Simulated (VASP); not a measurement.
Runs of VASP 6.6.1 on FeO. Symmetry: Fm-3m, No. 225, cubic system. Conventional cell: a = 4.311 Å, b = 4.311 Å, c = 4.311 Å, α = 90.00°, β = 90.00°, γ = 90.00°. Fe (site symmetry m-3m) has 6 O at 2.16 Å within 2.9 Å. O (site symmetry m-3m) has 6 Fe at 2.16 Å within 2.9 Å. 

```tsv
fixed moment (μB)	pressure (GPa)	moment (μB)
2.1	-18.4	2.10
3.5	-6.3	3.50
4.2	4.2	4.20
0.7	(b)	0.70
2.8	(a)	2.80
```

Alike in all rows: task single point; level PBE; potentials or basis VASP PAW PBE potentials, release 64 (Fe, O); spin collinear, ferromagnetic start; cell as given; k mesh 9 × 9 × 9; cutoff (eV) 600; smearing methfessel-paxton 0.05 eV.

Q: Fill in the values left out.

A: (a) -12.9; (b) -21.5.

Caveats: the total moment is fixed, so each spin has its own Fermi level and the state may be an excited one; a cell with one magnetic atom can't hold antiferromagnetic order, which such compounds often take; the cell stands under tension (at least some runs); the cell stands under pressure (at least some runs).

Time and hardware: 5 timed runs behind this (PBE single point; inputs of 2 atoms) needed 18 to 36 s of wall time each (median 27 s), on one MPI rank of Intel Xeon (Emerald Rapids) or Intel Xeon 8481C. Launch command: `mpirun -np 1 vasp_std > vasp.out`. The hosts were shared with other jobs, which can slow a run.
